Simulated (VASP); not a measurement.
# KBr (Imm2) in VASP: single point with HSE06

Aim: the single point of KBr with HSE06.

Program: VASP 6.6.1. These are calculated values, not measurements. Logs are shortened: lines on timing, memory, paths and dates and some standing lists are left out, and cuts for length are marked.

## (1) The cell of the first run

It takes space group Imm2 (No. 44, orthorhombic). Conventional cell: a = 5.138 Å, b = 5.294 Å, c = 7.377 Å, α = 90.00°, β = 90.00°, γ = 90.00°. K (site symmetry mm2) has 4 Br at 3.19 to 3.20 Å within 4.2 Å. Within 4.2 Å of Br (site symmetry mm2) lie 4 K at 3.19 to 3.20 Å.

## (2) Single point, HSE06 (shear xy strain +3.0%)

POSCAR

```
KBr
1.0
    0.0553244894      3.6882992942      3.6882992942
    3.6882992942      0.0553244894      3.6882992942
    3.7436237836      3.7436237836      0.0000000000
K Br
1 1
Direct
    0.0034167028      0.0034167028     -0.0034167028
    0.2465832972      0.2465832972      0.2534167028
```

INCAR.step1

```
  ALGO = Normal
  EDIFF = 1E-5
  ENCUT = 520
  GGA = PE
  ISIF = 2
  ISMEAR = 0
  LASPH = T
  LCHARG = F
  LREAL = F
  LWAVE = T
  NBANDS = 15
  NELM = 60
  PREC = Accurate
  SIGMA = 0.01
```

INCAR.step2

```
  ALGO = Normal
  EDIFF = 1E-6
  ENCUT = 520
  GGA = PE
  HFSCREEN = 0.2079
  ISIF = 2
  ISMEAR = 0
  ISTART = 1
  LASPH = T
  LCHARG = F
  LHFCALC = T
  LREAL = F
  LWAVE = F
  NBANDS = 15
  NELM = 60
  PREC = Accurate
  PRECFOCK = Normal
  SIGMA = 0.01
```

KPOINTS

```
k-points
0
Gamma
  4 4 4
```

Potentials or basis: VASP PAW PBE potentials, release 64 (K_sv, Br).

Command:

```sh
$ cat potpaw_PBE.64/K_sv/POTCAR potpaw_PBE.64/Br/POTCAR > POTCAR
$ cp INCAR.step1 INCAR
$ mpirun -np 1 vasp_std > vasp.out
$ cp INCAR.step2 INCAR
$ mpirun -np 1 vasp_std > vasp.out
```

OUTCAR:

```text
EDIFF = 1E-6
   ENCUT = 520
   GGA = PE
   HFSCREEN = 0.2079
   ISIF = 2
   ISMEAR = 0
   ISTART = 1
   LASPH = T
   LHFCALC = T
   LREAL = F
   NELM = 60
   PREC = Accurate
   PRECFOCK = Normal

 ion  position               nearest neighbor table
   1  0.003  0.003  0.997-   2 3.19   2 3.19   2 3.20   2 3.20
   2  0.247  0.247  0.253-   1 3.19   1 3.19   1 3.20   1 3.20

  LATTYP: Found a body centered orthorhombic cell.
 ALAT       =     5.1378022407
 B/A-ratio  =     1.0304568528
 C/A-ratio  =     1.4357498095

  Lattice vectors:

 A1 = (   3.6882992942,   0.0553244894,  -3.6882992942)
 A2 = (  -3.6882992942,  -0.0553244894,  -3.6882992942)
 A3 = (   0.0553244894,   3.6882992942,   3.6882992942)

Analysis of symmetry for initial positions (statically):
=====================================================================
 Subroutine PRICEL returns:
 Original cell was already a primitive cell.

 Routine SETGRP: Setting up the symmetry group for a
 body centered orthorhombic supercell.

 Subroutine GETGRP returns: Found  4 space group operations
 (whereof  4 operations were pure point group operations)
 out of a pool of  8 trial point group operations.

The static configuration has the point symmetry C_2v.

Analysis of symmetry for dynamics (positions and initial velocities):
=====================================================================
 Subroutine PRICEL returns:
 Original cell was already a primitive cell.

 Routine SETGRP: Setting up the symmetry group for a
 body centered orthorhombic supercell.

 Subroutine GETGRP returns: Found  4 space group operations
 (whereof  4 operations were pure point group operations)
 out of a pool of  8 trial point group operations.

The dynamic configuration has the point symmetry C_2v.

 Subroutine INISYM returns: Found  4 space group operations
 (whereof  4 operations are pure point group operations),
 and found     1 'primitive' translations

----------------------------------------------------------------------------------------

                                     Primitive cell

  volume of cell :     100.3254

  direct lattice vectors                    reciprocal lattice vectors
     0.055324489  3.688299294  3.688299294    -0.137628260  0.137628260  0.135563836
     3.688299294  0.055324489  3.688299294     0.137628260 -0.137628260  0.135563836
     3.743623784  3.743623784  0.000000000     0.133560429  0.133560429 -0.135563836

  length of vectors
     5.216336278  5.216336278  5.294283527     0.237193232  0.237193232  0.232495871

  position of ions in fractional coordinates (direct lattice)
     0.003416703  0.003416703  0.996583297
     0.246583297  0.246583297  0.253416703

  ion indices of the primitive-cell ions
   primitive index   ion index
                 1           1
                 2           2

----------------------------------------------------------------------------------------

 KPOINTS: k-points

Automatic generation of k-mesh.
 Grid dimensions read from file:
 generate k-points for:    4    4    4

 Generating k-lattice:

  Cartesian coordinates                     Fractional coordinates (reciprocal lattice)
    -0.034407065  0.034407065  0.033890959     0.250000000  0.000000000  0.000000000
     0.034407065 -0.034407065  0.033890959     0.000000000  0.250000000  0.000000000
     0.033390107  0.033390107 -0.033890959     0.000000000  0.000000000  0.250000000

  Length of vectors
     0.059298308  0.059298308  0.058123968

  Shift w.r.t. Gamma in fractional coordinates (k-lattice)
     0.000000000  0.000000000  0.000000000

 Subroutine IBZKPT returns following result:
 ===========================================

 Found     18 irreducible k-points:

 Following reciprocal coordinates:
            Coordinates               Weight
  0.000000  0.000000  0.000000      1.000000
  0.250000  0.000000  0.000000      4.000000
  0.500000  0.000000  0.000000      2.000000
  0.250000  0.250000  0.000000      2.000000
  0.500000  0.250000  0.000000      4.000000
 -0.250000  0.250000  0.000000      2.000000
[... 10 lines left out ...]
  0.250000  0.250000  0.500000      2.000000
 -0.250000  0.250000  0.500000      2.000000
   k-points           NKPTS =     18   k-points in BZ     NKDIM =     64   number of bands    NBANDS=     15
   number of dos      NEDOS =    301   number of ions     NIONS =      2
   total plane-waves  NPLWV =  64000
   dimension x,y,z NGX =    40 NGY =   40 NGZ =   40
   dimension x,y,z NGXF=    80 NGYF=   80 NGZF=   80
   ions per type =               1   1
   NGX,Y,Z   is equivalent  to a cutoff of  12.75, 12.75, 12.56 a.u.
   NGXF,Y,Z  is equivalent  to a cutoff of  25.50, 25.50, 25.12 a.u.
 SYSTEM =  unknown system
   PREC   = accura    normal or accurate (medium, high low for compatibility)
   ISTART =      1    job   : 0-new  1-cont  2-samecut
   ICHARG =      0    charge: 1-file 2-atom 10-const
   ISPIN  =      1    spin polarized calculation?
   LNONCOLLINEAR =      F non collinear calculations
   LSORBIT =      F    spin-orbit coupling
   LASPH  =      T    aspherical Exc in radial PAW
   ENCUT  =  520.0 eV  38.22 Ry    6.18 a.u.   9.70  9.70  9.84*2*pi/ulx,y,z
   NELM   =     60;   NELMIN=  2; NELMDL=  0     # of ELM steps
   EDIFF  = 0.1E-05   stopping-criterion for ELM
   LREAL  =      F    real-space projection
   EDIFFG = 0.1E-04   stopping-criterion for IOM
   NSW    =      0    number of steps for IOM
   IBRION =     -1    ionic relax: 0-MD 1-quasi-New 2-CG
   NFREE  =      0    steps in history (QN), initial steepest desc. (CG)
   ISIF   =      2    stress and relaxation
   ISYM   =      3    0-nonsym 1-usesym 2-fastsym
   POTIM  = 0.5000    time-step for ionic-motion
   TEBEG  =    0.0;   TEEND  =   0.0 temperature during run
   PSTRESS=    0.0 pullay stress
   NELECT =      16.0000    total number of electrons
   NUPDOWN=      -1.0000    fix difference up-down
   EMIN   =  10.00;   EMAX   =-10.00  energy-range for DOS
   EFERMI =   0.00;   METHOD = LEGACY
   ISMEAR =     0;   SIGMA  =   0.01  broadening in eV -4-tet -1-fermi 0-gaus
   EFERMI_NEDOS =   21; number of points for ismear=-14 and -15
   IALGO  =     38    algorithm
   IMIX   =      1    mixing-type and parameters
     AMIX     =   0.40;   BMIX     =  1.00
     AMIX_MAG =   1.60;   BMIX_MAG =  1.00
  volume/ion in A,a.u.               =      50.16       338.51
  Fermi-wavevector in a.u.,A,eV,Ry     =   0.887792  1.677684 10.723768  0.788175
  Thomas-Fermi vector in A             =   2.009137
   LORBIT       =      0    0 simple, 1 ext, 2 COOP (PROOUT), +10 PAW based schemes
   GGA     = PE    functional components
   LHFCALC =     T    Hartree Fock is set to
   PRECFOCK=normal    Normal, Fast or Accurate (Low or Medium for compatibility)
   ENCUT4O =  -1.0   cutoff for four orbital integrals eV
   NKREDX  =     1    reduce k-point grid by
   NKREDY  =     1    reduce k-point grid by
   NKREDZ  =     1    reduce k-point grid by
   AEXX    =    0.2500 exact exchange contribution
   HFSCREEN=    0.2079 screening length (either q_TF or 0.3 A-1)
   HFSCREENC=   0.2079 screening length for correlation (either q_TF or 0.3 A-1)
   ENCUTFOCK=  -1.0 apply spherical cutoff to Coloumb kernel
   IVDW    =     0    specifies the selected vdW correction
   LEPSILON=     F    determine dielectric tensor
   LRPA    =     F    only Hartree local field effects (RPA)
 non-spin polarized calculation
 Gauss-broadening in eV      SIGMA  =   0.01
  energy-cutoff  :      520.00
  volume of cell :      100.33
 maximum number of plane-waves:      2719
 NGX is ok and might be reduce to    40

 number of electron      16.0000000 magnetization

 Free energy of the ion-electron system (eV)
  ---------------------------------------------------
  ext. energy  EPLUGINS =         0.00000000
  ---------------------------------------------------
  free energy    TOTEN  =        -6.97139257 eV

  energy without entropy =       -6.97139257  energy(sigma->0) =       -6.97139257

 E-fermi :  -3.8705     XC(G=0):  -5.0243

 val. band max:       -3.9757000299   @ k =   0.2500   0.2500   0.5000
 cond. band min:       1.3928084717   @ k =   0.0000   0.0000   0.0000
 fundamental gap:      5.3685085016
 Fermi energy:        -3.8705141483

 k-point     1 :       0.0000    0.0000    0.0000
  band No.  band energies     occupation
      1     -33.9637      2.00000
      2     -16.8723      2.00000
      3     -16.1083      2.00000
      4     -16.1062      2.00000
      5     -16.1051      2.00000
      6      -4.0294      2.00000
      7      -4.0085      2.00000
      8      -3.9846      2.00000
      9       1.3928      0.00000
     10       6.0719      0.00000
     11       6.0811      0.00000
     12       6.9583      0.00000
     13       6.9633      0.00000
     14       6.9679      0.00000
     15       7.5764      0.00000

 k-point     2 :       0.2500    0.0000    0.0000
  band No.  band energies     occupation
      1     -33.9629      2.00000
      2     -16.9728      2.00000
      3     -16.1111      2.00000
      4     -16.1087      2.00000
      5     -15.9928      2.00000
      6      -4.2151      2.00000
      7      -4.0213      2.00000
      8      -4.0010      2.00000
      9       2.2986      0.00000
     10       5.5601      0.00000
     11       5.6664      0.00000
     12       5.8913      0.00000
     13       6.9409      0.00000
     14       7.3645      0.00000
     15       7.5887      0.00000
[... 257 lines left out ...]
      3     -16.1245      2.00000
      4     -16.1153      2.00000
      5     -15.8724      2.00000
      6      -4.2837      2.00000
      7      -4.1225      2.00000
      8      -3.9757      2.00000
      9       3.2575      0.00000
     10       4.6899      0.00000
     11       5.3578      0.00000
     12       5.5005      0.00000
     13       7.3687      0.00000
     14       7.7005      0.00000
     15       7.7881      0.00000

 k-point    18 :      -0.2500    0.2500    0.5000
  band No.  band energies     occupation
      1     -33.9616      2.00000
      2     -17.1027      2.00000
      3     -16.1299      2.00000
      4     -16.1239      2.00000
      5     -15.8159      2.00000
      6      -4.2653      2.00000
      7      -4.2043      2.00000
      8      -4.0258      2.00000
      9       3.4756      0.00000
     10       4.4048      0.00000
     11       6.0210      0.00000
     12       6.1628      0.00000
     13       6.7989      0.00000
     14       7.2169      0.00000
     15       7.9926      0.00000

------------------------ aborting loop because EDIFF is reached ----------------------------------------

  FORCE on cell =-STRESS in cart. coord.  units (eV):
  Direction    XX          YY          ZZ          XY          YZ          ZX
  --------------------------------------------------------------------------------------
  -------------------------------------------------------------------------------------
  Total        0.0986739      0.0986739      0.0961026     -0.0447434      0.0000000      0.0000000
  in kB        1.5758036      1.5758036      1.5347410     -0.7145442      0.0000000      0.0000000
  external PRESSURE =       1.5621160 kB  Pullay stress =       0.0000000 kB

 VOLUME and BASIS-vectors are now :
 -----------------------------------------------------------------------------
  energy-cutoff  :      520.00
  volume of cell :      100.33
      direct lattice vectors                 reciprocal lattice vectors
     0.055324489  3.688299294  3.688299294    -0.137628260  0.137628260  0.135563836
     3.688299294  0.055324489  3.688299294     0.137628260 -0.137628260  0.135563836
     3.743623784  3.743623784  0.000000000     0.133560429  0.133560429 -0.135563836

 POSITION                                       TOTAL-FORCE (eV/Angst)
 -----------------------------------------------------------------------------------
      3.74362      3.74362      0.02520         0.000000      0.000000      0.000919
      1.87181      1.87181      1.81895        -0.000000     -0.000000     -0.000919
 -----------------------------------------------------------------------------------
    total drift:                               -0.000000     -0.000000     -0.000154

  FREE ENERGIE OF THE ION-ELECTRON SYSTEM (eV)
  ---------------------------------------------------
  free  energy   TOTEN  =        -6.9713925680 eV

  energy  without entropy=       -6.9713925680  energy(sigma->0) =       -6.97139257
```

Wall time 35 min (1 thread of AMD EPYC 7R13 (Zen 3), shared host); peak memory 0.32 GiB.

What came out:

| Item | Value |
| --- | --- |
| Free energy | -6.9714 eV |
| Pressure | 0.2 GPa |
| Band gap on the k mesh | 5.37 eV (least direct gap 5.38 eV) |

Levels at points of the mesh, in eV from the valence-band top:
| k point | band 6 | band 7 | band 8 | band 9 | band 10 | band 11 |
| --- | --- | --- | --- | --- | --- | --- |
| (0.00, 0.00, 0.00) | -0.05 | -0.03 | -0.01 | 5.37 | 10.05 | 10.06 |
| (0.50, 0.00, 0.00) | -0.41 | -0.04 | -0.03 | 7.69 | 8.16 | 9.38 |
| (0.50, 0.50, 0.00) | -0.46 | -0.07 | -0.02 | 7.16 | 8.36 | 10.24 |
| (0.00, 0.00, 0.50) | -0.43 | -0.02 | 0.00 | 7.65 | 8.09 | 9.42 |
| (0.50, 0.00, 0.50) | -0.46 | -0.04 | -0.04 | 7.16 | 8.36 | 10.25 |

Caveat: the cell differs from its parent crystal (shear xy strain +3.0%); the structure was generated, so it needn't be the stable form of KBr; the PAW data sets were made with another functional, which shifts forces and pressure a little.
